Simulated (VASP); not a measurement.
# PbS (P-6m2) in VASP: further runs

The runs below take PbS through single point, with PBE, PBE0.

Everything below comes from runs of VASP 6.6.1. Logs are shortened: lines on timing, memory, paths and dates and some standing lists are left out, and cuts for length are marked.

## (1) The cell of the first run

The structure is hexagonal, space group P-6m2 (No. 187). The conventional cell has a = 4.090 Å, b = 4.090 Å, c = 3.788 Å, α = 90.00°, β = 90.00°, γ = 120.00°. Within 4.1 Å of Pb (site symmetry -6m2) lie 6 S at 3.03 Å and 8 Pb at 3.79 to 4.09 Å. Within 4.1 Å of S (site symmetry -6m2) lie 6 Pb at 3.03 Å and 8 S at 3.79 to 4.09 Å.

## (2) Single point, PBE

File INCAR:

```
PREC = Accurate
ENCUT = 500
EDIFF = 1E-6
ISMEAR = 0
SIGMA = 0.028000000000000004
LREAL = F
LASPH = T
NELM = 120
ALGO = Normal
ISIF = 2
LWAVE = F
LCHARG = F
GGA = PE
NBANDS = 17
GGA_COMPAT = F
```

File KPOINTS:

```
regular mesh
0
Gamma
  8 8 7
```

File POSCAR:

```
PbS
1.0
    4.0896976867      0.0000000000      0.0000000000
   -2.0448488433      3.5417820905      0.0000000000
    0.0000000000      0.0000000000      3.7881670000
Pb S
1 1
Direct
    0.0000000000      0.0000000000      0.0000000000
    0.6666666667      0.3333333333      0.5000000000
```

Potentials or basis: VASP PAW PBE potentials, release 64 (Pb_d, S).

Launch:

```console
$ cat potpaw_PBE.64/Pb_d/POTCAR potpaw_PBE.64/S/POTCAR > POTCAR
$ mpirun -np 1 vasp_std > vasp.out
```

OUTCAR:

```text
PREC = Accurate
   ENCUT = 500
   EDIFF = 1E-6
   ISMEAR = 0
   LREAL = F
   LASPH = T
   NELM = 120
   ISIF = 2
   GGA = PE

 ion  position               nearest neighbor table
   1  0.000  0.000  0.000-   2 3.03   2 3.03   2 3.03   2 3.03   2 3.03   2 3.03
   2  0.667  0.333  0.500-   1 3.03   1 3.03   1 3.03   1 3.03   1 3.03   1 3.03

  LATTYP: Found a hexagonal cell.
 ALAT       =     4.0896976867
 C/A-ratio  =     0.9262706660

  Lattice vectors:

 A1 = (   4.0896976867,   0.0000000000,   0.0000000000)
 A2 = (  -2.0448488433,   3.5417820905,   0.0000000000)
 A3 = (   0.0000000000,   0.0000000000,   3.7881670000)

Analysis of symmetry for initial positions (statically):
=====================================================================
 Subroutine PRICEL returns:
 Original cell was already a primitive cell.

 Routine SETGRP: Setting up the symmetry group for a
 hexagonal supercell.

 Subroutine GETGRP returns: Found 12 space group operations
 (whereof 12 operations were pure point group operations)
 out of a pool of 24 trial point group operations.

The static configuration has the point symmetry D_3h.

Analysis of symmetry for dynamics (positions and initial velocities):
=====================================================================
 Subroutine PRICEL returns:
 Original cell was already a primitive cell.

 Routine SETGRP: Setting up the symmetry group for a
 hexagonal supercell.

 Subroutine GETGRP returns: Found 12 space group operations
 (whereof 12 operations were pure point group operations)
 out of a pool of 24 trial point group operations.

The dynamic configuration has the point symmetry D_3h.

 Subroutine INISYM returns: Found 12 space group operations
 (whereof 12 operations are pure point group operations),
 and found     1 'primitive' translations

----------------------------------------------------------------------------------------

                                     Primitive cell

  volume of cell :      54.8709

  direct lattice vectors                    reciprocal lattice vectors
     4.089697687  0.000000000  0.000000000     0.244516851  0.141171870  0.000000000
    -2.044848843  3.541782090  0.000000000     0.000000000  0.282343740  0.000000000
     0.000000000  0.000000000  3.788167000     0.000000000  0.000000000  0.263979914

  length of vectors
     4.089697687  4.089697687  3.788167000     0.282343740  0.282343740  0.263979914

  position of ions in fractional coordinates (direct lattice)
     0.000000000  0.000000000  0.000000000
     0.666666667  0.333333333  0.500000000

  ion indices of the primitive-cell ions
   primitive index   ion index
                 1           1
                 2           2

----------------------------------------------------------------------------------------

 KPOINTS: regular mesh

Automatic generation of k-mesh.
 Grid dimensions read from file:
 generate k-points for:    8    8    7

 Generating k-lattice:

  Cartesian coordinates                     Fractional coordinates (reciprocal lattice)
     0.030564606  0.017646484  0.000000000     0.125000000  0.000000000  0.000000000
     0.000000000  0.035292967  0.000000000     0.000000000  0.125000000  0.000000000
     0.000000000  0.000000000  0.037711416     0.000000000  0.000000000  0.142857143

  Length of vectors
     0.035292967  0.035292967  0.037711416

  Shift w.r.t. Gamma in fractional coordinates (k-lattice)
     0.000000000  0.000000000  0.000000000

 Subroutine IBZKPT returns following result:
 ===========================================

 Found     40 irreducible k-points:

 Following reciprocal coordinates:
            Coordinates               Weight
  0.000000  0.000000  0.000000      1.000000
  0.125000  0.000000  0.000000      6.000000
  0.250000  0.000000  0.000000      6.000000
  0.375000  0.000000  0.000000      6.000000
  0.500000  0.000000  0.000000      3.000000
  0.125000  0.125000  0.000000      6.000000
[... 16 lines left out ...]
  0.250000  0.000000  0.285714     12.000000
  0.375000  0.000000  0.285714     12.000000
 [... further k-points ...]
   k-points           NKPTS =     40   k-points in BZ     NKDIM =     40   number of bands    NBANDS=     17
   number of dos      NEDOS =    301   number of ions     NIONS =      2
   total plane-waves  NPLWV =  25200
   dimension x,y,z NGX =    30 NGY =   30 NGZ =   28
   dimension x,y,z NGXF=    60 NGYF=   60 NGZF=   56
   ions per type =               1   1
   NGX,Y,Z   is equivalent  to a cutoff of  12.19, 12.19, 12.29 a.u.
   NGXF,Y,Z  is equivalent  to a cutoff of  24.39, 24.39, 24.58 a.u.
 SYSTEM =  unknown system
   PREC   = accura    normal or accurate (medium, high low for compatibility)
   ISTART =      0    job   : 0-new  1-cont  2-samecut
   ICHARG =      2    charge: 1-file 2-atom 10-const
   ISPIN  =      1    spin polarized calculation?
   LNONCOLLINEAR =      F non collinear calculations
   LSORBIT =      F    spin-orbit coupling
   LASPH  =      T    aspherical Exc in radial PAW
   ENCUT  =  500.0 eV  36.75 Ry    6.06 a.u.   7.46  7.46  6.91*2*pi/ulx,y,z
   NELM   =    120;   NELMIN=  2; NELMDL= -5     # of ELM steps
   EDIFF  = 0.1E-05   stopping-criterion for ELM
   LREAL  =      F    real-space projection
   EDIFFG = 0.1E-04   stopping-criterion for IOM
   NSW    =      0    number of steps for IOM
   IBRION =     -1    ionic relax: 0-MD 1-quasi-New 2-CG
   NFREE  =      0    steps in history (QN), initial steepest desc. (CG)
   ISIF   =      2    stress and relaxation
   ISYM   =      2    0-nonsym 1-usesym 2-fastsym
   POTIM  = 0.5000    time-step for ionic-motion
   TEBEG  =    0.0;   TEEND  =   0.0 temperature during run
   PSTRESS=    0.0 pullay stress
   NELECT =      20.0000    total number of electrons
   NUPDOWN=      -1.0000    fix difference up-down
   EMIN   =  10.00;   EMAX   =-10.00  energy-range for DOS
   EFERMI =   0.00;   METHOD = LEGACY
   ISMEAR =     0;   SIGMA  =   0.03  broadening in eV -4-tet -1-fermi 0-gaus
   EFERMI_NEDOS =   21; number of points for ismear=-14 and -15
   IALGO  =     38    algorithm
   IMIX   =      4    mixing-type and parameters
     AMIX     =   0.40;   BMIX     =  1.00
     AMIX_MAG =   1.60;   BMIX_MAG =  1.00
  volume/ion in A,a.u.               =      27.44       185.14
  Fermi-wavevector in a.u.,A,eV,Ry     =   1.169421  2.209885 18.606576  1.367545
  Thomas-Fermi vector in A             =   2.305894
   LORBIT       =      0    0 simple, 1 ext, 2 COOP (PROOUT), +10 PAW based schemes
   GGA     = PE    functional components
   LHFCALC =     F    Hartree Fock is set to
   AEXX    =    0.0000 exact exchange contribution
   IVDW    =     0    specifies the selected vdW correction
   LEPSILON=     F    determine dielectric tensor
   LRPA    =     F    only Hartree local field effects (RPA)
 non-spin polarized calculation
 Gauss-broadening in eV      SIGMA  =   0.03
  energy-cutoff  :      500.00
  volume of cell :       54.87
 maximum number of plane-waves:      1424
 NGX is ok and might be reduce to    30

 number of electron      19.9999998 magnetization

 Free energy of the ion-electron system (eV)
  ---------------------------------------------------
  ext. energy  EPLUGINS =         0.00000000
  ---------------------------------------------------
  free energy    TOTEN  =        -8.52279167 eV

  energy without entropy =       -8.52279167  energy(sigma->0) =       -8.52279167

 E-fermi :   5.2016     XC(G=0):  -9.4358

 val. band max:        5.0979966638   @ k =   0.3750   0.2500   0.0000
 cond. band min:       5.3077251084   @ k =   0.3750   0.2500   0.4286
 fundamental gap:      0.2097284446
 Fermi energy:         5.2016359143

 k-point     1 :       0.0000    0.0000    0.0000
  band No.  band energies     occupation
      1     -11.7112      2.00000
      2     -11.6943      2.00000
      3     -11.6943      2.00000
      4     -11.5909      2.00000
      5     -11.5909      2.00000
      6      -7.9617      2.00000
[... 9 lines left out ...]
     16      16.2453      0.00000
     17      16.2458      0.00000

 k-point     2 :       0.1250    0.0000    0.0000
  band No.  band energies     occupation
      1     -11.7078      2.00000
      2     -11.6971      2.00000
      3     -11.6851      2.00000
      4     -11.5957      2.00000
      5     -11.5919      2.00000
      6      -7.8406      2.00000
[... 9 lines left out ...]
     16      15.3827      0.00000
     17      15.9768      0.00000

 k-point     3 :       0.2500    0.0000    0.0000
  band No.  band energies     occupation
      1     -11.7136      2.00000
      2     -11.6899      2.00000
      3     -11.6628      2.00000
      4     -11.6071      2.00000
      5     -11.5944      2.00000
      6      -7.5085      2.00000
[... 9 lines left out ...]
     16      15.7521      0.00000
     17      16.2044      0.00000

 k-point     4 :       0.3750    0.0000    0.0000
  band No.  band energies     occupation
      1     -11.7247      2.00000
      2     -11.6777      2.00000
      3     -11.6403      2.00000
      4     -11.6184      2.00000
      5     -11.5969      2.00000
      6      -7.0897      2.00000
[... 9 lines left out ...]
     16      16.1276      0.00000
     17      16.2307      0.00000
[... 343 lines left out ...]
      1     -11.6920      2.00000
      2     -11.6804      2.00000
      3     -11.6341      2.00000
      4     -11.6280      2.00000
      5     -11.6202      2.00000
      6      -7.2910      2.00000
[... 9 lines left out ...]
     16      14.0858      0.00000
     17      14.8263      0.00000

 k-point    23 :       0.2500    0.0000    0.2857
  band No.  band energies     occupation
      1     -11.7009      2.00000
      2     -11.6590      2.00000
      3     -11.6515      2.00000
      4     -11.6236      2.00000
      5     -11.6191      2.00000
      6      -7.0040      2.00000
[... 9 lines left out ...]
     16      14.2844      0.00000
     17      16.0253      0.00000

 k-point    24 :       0.3750    0.0000    0.2857
  band No.  band energies     occupation
      1     -11.7124      2.00000
      2     -11.6715      2.00000
      3     -11.6378      2.00000
      4     -11.6268      2.00000
      5     -11.6044      2.00000
      6      -6.6675      2.00000
[... 9 lines left out ...]
     16      15.5909      0.00000
     17      17.2415      0.00000

 [... further k-points ...]

------------------------ aborting loop because EDIFF is reached ----------------------------------------

  FORCE on cell =-STRESS in cart. coord.  units (eV):
  Direction    XX          YY          ZZ          XY          YZ          ZX
  --------------------------------------------------------------------------------------
  -------------------------------------------------------------------------------------
  Total        0.0053278      0.0053278     -0.0054538      0.0000000      0.0000000     -0.0000000
  in kB        0.1555678      0.1555678     -0.1592458      0.0000000      0.0000000     -0.0000000
  external PRESSURE =       0.0506299 kB  Pullay stress =       0.0000000 kB

 VOLUME and BASIS-vectors are now :
 -----------------------------------------------------------------------------
  energy-cutoff  :      500.00
  volume of cell :       54.87
      direct lattice vectors                 reciprocal lattice vectors
     4.089697687  0.000000000  0.000000000     0.244516851  0.141171870  0.000000000
    -2.044848843  3.541782090  0.000000000     0.000000000  0.282343740  0.000000000
     0.000000000  0.000000000  3.788167000     0.000000000  0.000000000  0.263979914

 POSITION                                       TOTAL-FORCE (eV/Angst)
 -----------------------------------------------------------------------------------
      0.00000      0.00000      0.00000         0.000000      0.000000      0.000000
      2.04485      1.18059      1.89408        -0.000000      0.000000      0.000000
 -----------------------------------------------------------------------------------
    total drift:                               -0.000000      0.000000      0.000000

  FREE ENERGIE OF THE ION-ELECTRON SYSTEM (eV)
  ---------------------------------------------------
  free  energy   TOTEN  =        -8.5227916673 eV

  energy  without entropy=       -8.5227916668  energy(sigma->0) =       -8.52279167
```

It took 21 s on 1 thread of AMD EPYC 7R13 (Zen 3), shared host; peak memory 0.15 GiB.

What came out:

```
Free energy            : -8.5228 eV
Pressure               : 0.0 GPa
Band gap on the k mesh : 0.21 eV (least direct gap 1.65 eV)
```

Levels at points of the mesh, in eV from the valence-band top:
```tsv
k point	band 8	band 9	band 10	band 11	band 12	band 13
(0.00, 0.00, 0.00)	-2.06	-1.58	-1.58	3.55	3.55	5.36
(0.50, 0.00, 0.00)	-2.59	-1.70	-1.08	2.01	4.03	5.35
```

Caveat: spin-orbit coupling is left out, which moves the levels of the heavy elements. A k mesh can miss the band edges.

(Part 1 of 2 ends here.)
